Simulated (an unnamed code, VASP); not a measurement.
## ScAl: VASP beside the unnamed code

```
Sc Al
1.0
     3.31038    0.00000    0.00000
     0.00000    3.31038    0.00000
     0.00000    0.00000    3.31038
Sc Al
1 1
Direct
  0.50000 0.50000 0.50000
  0.00000 0.00000 0.00000
```

Alike in both runs: functional LDA; k mesh 12 × 12 × 12; occupations fermi-dirac, width 0.15 eV; no spin polarisation.

The unnamed code relaxed the structure, and its values are those at the end. VASP's run is a single point on that final structure, the one shown.

|  | VASP | unnamed code |
| --- | --- | --- |
| version | VASP 6.6.1 | unnamed code |
| potentials or method | VASP PAW LDA potentials, release 64 (Sc_sv, Al) | scalar-relativistic, plane waves, PAW |
| plane-wave cutoff (eV) | 520 | 420 |
| valence electrons in the cell | 14 | 14 |

|  | VASP | unnamed code | unnamed code less VASP |
| --- | --- | --- | --- |
| gap on the k mesh at the Fermi level (eV) | none | none | - |
| pressure (GPa) | 0.2 | 0.0 | -0.19 |

LDA's correlation is that of Perdew and Zunger in VASP and of Perdew and Wang (1992) in the unnamed code. A gap of «none» marks a metal or a gap that the smearing closes.

Cost of the runs:

- unnamed code: 9.3 s of wall time on 1 thread of an Intel Xeon Platinum 8375C (Ice Lake), started by `dft run input.yaml --threads 1 --pin off --max-ram 3072MiB --backend cpu --events-out ev --progress --plain --runs-dir out`.

Each time is that of a single run on a host shared with other jobs, which can slow it. The unnamed code's time covers its whole relaxation, of 4 steps. The unnamed code was a development build.
